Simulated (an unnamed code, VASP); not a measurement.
## Ca2Se in VASP and in the unnamed code

```
CELL_PARAMETERS angstrom
0.00000 3.43151 3.43151
3.43151 0.00000 3.43151
3.43151 3.43151 0.00000
ATOMIC_POSITIONS crystal
Ca 0.25000 0.25000 0.25000
Ca 0.75000 0.75000 0.75000
Se 0.00000 0.00000 0.00000
```

Alike in both runs: task relaxation of cell and atoms; functional PBE; k mesh 12 × 12 × 12; occupations gaussian, width 0.1 eV; no spin polarisation.

```csv
,VASP,unnamed code
version,VASP 6.6.1,unnamed code
potentials or method,"VASP PAW PBE potentials, release 64 (Ca_sv, Se)","scalar-relativistic, plane waves, PAW"
plane-wave cutoff (eV),600,420
valence electrons in the cell,26,36
```

```tsv
	VASP	unnamed code	unnamed code less VASP
gap on the k mesh at the Fermi level, each at its own relaxed structure (eV)	none	none	-
relaxed volume (Å³/atom)	29.29	29.14	-0.155
relaxed length of the cell vector where the two differ most in proportion (Å)	4.990	4.981	-0.0088
```

A gap of «none» marks a metal or a gap that the smearing closes. VASP's potentials hold 26 valence electrons a cell and the unnamed code's 36, so a difference there can come from the potentials and not from the codes.

Run times:

|  | VASP | unnamed code |
| --- | --- | --- |
| wall time | not given | 15 s |
| run on | 1 core | 1 thread |
| processor | virtual AMD Turin | Intel Xeon 6975P-C (Granite Rapids) |
| launch command | `mpirun -np 1 vasp_std > vasp.out` | `dft run input.yaml --threads 1 --pin off --max-ram 2560MiB --backend cpu --events-out ev --progress --plain --runs-dir out` |

Each time is that of a single run on a host shared with other jobs, which can slow it. The unnamed code's time covers its whole relaxation, of 4 steps. The unnamed code was a development build.
